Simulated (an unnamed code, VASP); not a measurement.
# AlCo3 in VASP and in the unnamed code

The input INCAR:

```
PREC = Accurate
ENCUT = 600
EDIFF = 1E-6
ISMEAR = -1
SIGMA = 0.05
LREAL = F
LASPH = T
NELM = 200
ALGO = Normal
ISIF = 2
LWAVE = F
LCHARG = T
ISPIN = 2
MAGMOM = 2 2 2 0
LORBIT = 11
LMAXMIX = 4
GGA = PS
LELF = T
LVHAR = T
NBANDS = 39
GGA_COMPAT = F
```

File KPOINTS:

```
Automatic mesh
0
Gamma
  8 8 8
```

File POSCAR:

```
AlCo3
1.0
    3.5509543375      0.0000000000      0.0000000000
    0.0000000000      3.5509543375      0.0000000000
    0.0000000000      0.0000000000      3.5509543375
Co Al
3 1
Direct
    0.0000000000      0.5000000000      0.5000000000
    0.5000000000      0.0000000000      0.5000000000
    0.5000000000      0.5000000000      0.0000000000
    0.0000000000      0.0000000000      0.0000000000
```

Contents of input.yaml:

```yaml
crystal:
  lattice:
    - [3.5509543375, 0.0, 0.0]
    - [0.0, 3.5509543375, 0.0]
    - [0.0, 0.0, 3.5509543375]
  atoms:
    - { symbol: Co, position: [0.0, 0.5, 0.5], spin: 2.0 }
    - { symbol: Co, position: [0.5, 0.0, 0.5], spin: 2.0 }
    - { symbol: Co, position: [0.5, 0.5, 0.0], spin: 2.0 }
    - { symbol: Al, position: [0.0, 0.0, 0.0] }
hamiltonian:
  xc: pbesol
  pseudopotentials: { kind: paw }
magnetization:
  spin_polarized: true
kpoints:
  mp_grid: { grid: [8, 8, 8] }
scf:
  occupations: { method: fermi_dirac, width: 0.05 }
output:
  forces: true
  stress: true
  eigenvalues: true
```

Alike in both runs: task single point; functional PBEsol; k mesh 8 × 8 × 8; occupations fermi-dirac, width 0.05 eV; collinear spin.

```csv
,VASP,unnamed code
version,VASP 6.6.1,unnamed code
potentials or method,"VASP PAW PBE potentials, release 64 (Co_sv, Al)",unnamed-code PAW
plane-wave cutoff (eV),600,420
valence electrons in the cell,54,54
```

```csv
,VASP,unnamed code,unnamed code less VASP
gap on the k mesh at the Fermi level (eV),none,none,-
pressure (GPa),-6.2,-3.7,+2.51
net moment per atom (μB),0.96,0.96,+0.001
size of the moment on the site where the two differ most (μB),1.31,1.33,+0.021
```

VASP's potentials were made for PBE, not for PBEsol. Site moments also hang on the region over which each program counts them. A gap of «none» marks a metal or a gap that the smearing closes.

Run times:

- unnamed code: 6.2 s of wall time on 1 thread of an Intel Xeon at 2.3 GHz, started by `dft run input.yaml --threads 1 --pin off --max-ram 3584MiB --backend cpu --events-out ev --progress --plain --runs-dir out`.

Each time is that of a single run on a shared host, so it is rough. A run may also have computed things that aren't shown. The unnamed code was a development build. These times show the scale of the cost.
